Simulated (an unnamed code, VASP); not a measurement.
## One calculation of Ca, two programs

```
CELL_PARAMETERS angstrom
0.00000 2.72775 2.72775
2.72775 0.00000 2.72775
2.72775 2.72775 0.00000
ATOMIC_POSITIONS crystal
Ca 0.00000 0.00000 0.00000
```

Alike in both runs: task relaxation of cell and atoms; functional PBEsol; k mesh 18 × 18 × 18; occupations gaussian, width 0.1 eV; no spin polarisation.

|  | VASP | unnamed code |
| --- | --- | --- |
| version | VASP 6.6.1 | unnamed code |
| potentials or method | VASP PAW PBE potentials, release 64 (Ca_sv) | scalar-relativistic, plane waves, PAW |
| plane-wave cutoff (eV) | 600 | 420 |
| valence electrons in the cell | 10 | 10 |

```csv
,VASP,unnamed code,unnamed code less VASP
"gap on the k mesh at the Fermi level, each at its own relaxed structure (eV)",none,none,-
relaxed volume (Å³/atom),40.59,40.59,0.000
relaxed length of the cell vector where the two differ most in proportion (Å),3.858,3.858,0.0000
```

VASP's potentials were made for PBE, not for PBEsol. A gap of «none» marks a metal or a gap that the smearing closes.

Noted on VASP's run: the relaxation stopped at its first step, so nothing moved.
